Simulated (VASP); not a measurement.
Wanted: the native input for a VASP 6.6.1 run.

| Quantity | Value |
| --- | --- |
| Task | single point |
| Functional | B3LYP |
| Potentials or basis | VASP PAW PBE potentials, release 64 (Mo_sv) |
| Cutoff | 400 eV |
| k mesh | 6 × 6 × 5 |
| Occupations | fermi-dirac, width 0.05 eV |
| Spin | no spin polarisation |
| Dipole correction | no |
| Grid for exact exchange (PRECFOCK) | Normal |
| Further INCAR settings | ALGO = Normal; EDIFF = 1e-06; NBANDS = 13 |
| Share of exact exchange | 0.2 |

The system is Mo.

```
CELL_PARAMETERS angstrom
3.02501 0.00002 -0.90457
-1.51189 2.22464 0.45444
-0.81639 -0.00231 2.60522
ATOMIC_POSITIONS crystal
Mo 0.00000 0.00000 0.50000
```

One way to write it, as run:

POSCAR

```
Mo
1.0
    3.0250079433      0.0000214214     -0.9045686633
   -1.5118910504      2.2246364800      0.4544419851
   -0.8163941259     -0.0023109094      2.6052183422
Mo
1
Direct
    0.0000000000      0.0000000000      0.5000000000
```

INCAR.step1

```
ALGO     = Normal         # electronic algorithm
EDIFF    = 1E-5           # SCF threshold, eV
ENCUT    = 400            # plane-wave cutoff, eV
GGA      = PE             # functional
GGA_COMPAT= False        
ISIF     = 2              # what is computed and relaxed
ISMEAR   = -1             # smearing method
LASPH    = True           # aspherical terms in the spheres
LCHARG   = False          # write CHGCAR
LREAL    = False          # projectors in reciprocal space
LWAVE    = True           # write WAVECAR
NBANDS   = 13             # bands
NELM     = 120            # most SCF steps
PREC     = Accurate       # precision mode
SIGMA    = 0.05           # smearing width, eV
```

INCAR.step2

```
AEXX     = 0.2            # exact-exchange fraction
AGGAC    = 0.81         
AGGAX    = 0.72         
ALDAC    = 0.19         
ALGO     = Normal         # electronic algorithm
EDIFF    = 1E-6           # SCF threshold, eV
ENCUT    = 400            # plane-wave cutoff, eV
GGA      = B3             # functional
GGA_COMPAT= False        
ISIF     = 2              # what is computed and relaxed
ISMEAR   = -1             # smearing method
ISTART   = 1            
LASPH    = True           # aspherical terms in the spheres
LCHARG   = False          # write CHGCAR
LHFCALC  = True           # exact exchange
LREAL    = False          # projectors in reciprocal space
LWAVE    = False          # write WAVECAR
NBANDS   = 13             # bands
NELM     = 120            # most SCF steps
PREC     = Accurate       # precision mode
PRECFOCK = Normal       
SIGMA    = 0.05           # smearing width, eV
```

KPOINTS

```
k-points
0
Gamma
  6 6 5
```

Potentials or basis: VASP PAW PBE potentials, release 64 (Mo_sv).

Command:

```bash
$ cat potpaw_PBE.64/Mo_sv/POTCAR > POTCAR
$ cp INCAR.step1 INCAR
$ mpirun -np 1 vasp_std > vasp.out
$ cp INCAR.step2 INCAR
$ mpirun -np 1 vasp_std > vasp.out
```

It gave:

```json
{"Pressure": "0.3 GPa", "Band gap on the k mesh": "zero (bands 7 and 8 overlap by 4.53 eV)"}
```

Caveat: the k points lie up to 0.52 Å⁻¹ apart, too coarse for converged energies and pressures of a metal; the PAW data sets were made with another functional, which shifts forces and pressure a little.

Run time: 24 min on 1 thread of Intel Xeon 8259CL, with other jobs on the host, peak memory 0.14 GiB.
